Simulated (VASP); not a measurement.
Runs of VASP 6.6.1 on FeCo3. The structure is that of space group Pm-3m (No. 221), or close to it. The cells are those of the table. 

```tsv
level	potentials or basis	spin	cell	k mesh	cutoff (eV)	smearing	second try	gap on the mesh (eV)	pressure (GPa)	moment (μB)
PBEsol	VASP PAW PBE potentials, release 64 (Fe_sv, Co_sv)	collinear, ferromagnetic start	a = 3.536 Å, 4 atoms	6 × 6 × 6	690	gaussian 0.01 eV	-	none	-8.6	(c)
PBEsol	VASP PAW PBE potentials, release 64 (Fe, Co)	collinear, ferromagnetic start	a = 3.536 Å, 4 atoms	12 × 12 × 12	520	gaussian 0.1 eV	-	none	-20.9	(a)
PBEsol	VASP PAW PBE potentials, release 64 (Fe, Co)	collinear, ferromagnetic start	a = 3.536 Å, 4 atoms	2 × 2 × 2	540	gaussian 0.1 eV	not_converged	none	-6.8	7.74
PBEsol	VASP PAW PBE potentials, release 64 (Fe_sv, Co_sv)	off	a = 3.362 Å, 4 atoms	12 × 12 × 12	690	gaussian 0.1 eV	-	none	10.8	-
r2SCAN	VASP PAW PBE potentials, release 64 (Fe, Co)	collinear, ferromagnetic start	a = 3.536 Å, 4 atoms	12 × 12 × 12	520	gaussian 0.1 eV	-	none	0.1	(b)
```

Alike in all rows: task single point.

Task: Fill in the values left out.

Result: (a) 2.52; (b) 8.14; (c) 7.57.

Caveats: some runs use coarse meshes; the PAW data sets were made with another functional, which shifts forces and pressure a little; the cell stands under tension (at least some runs); the cell stands under pressure (at least some runs).

A gap of «none» marks levels without a gap at the run's occupations.

The runs don't all hold the same shells in valence.

Wall-clock times with 4 atoms in the input: PBEsol single point (4 runs), 18 s to 14 min each on 1 to 4 MPI ranks; r2SCAN single point, 14 min on one MPI rank. They ran on Intel Xeon 6975P-C (Granite Rapids) or Intel Xeon Platinum 8259CL (Skylake/Cascade Lake). Launch command of the longest: `mpirun -np 1 vasp_std > vasp.out`. The times give a sense of scale, and aren't a controlled comparison. The hosts were shared, so the times are rough.
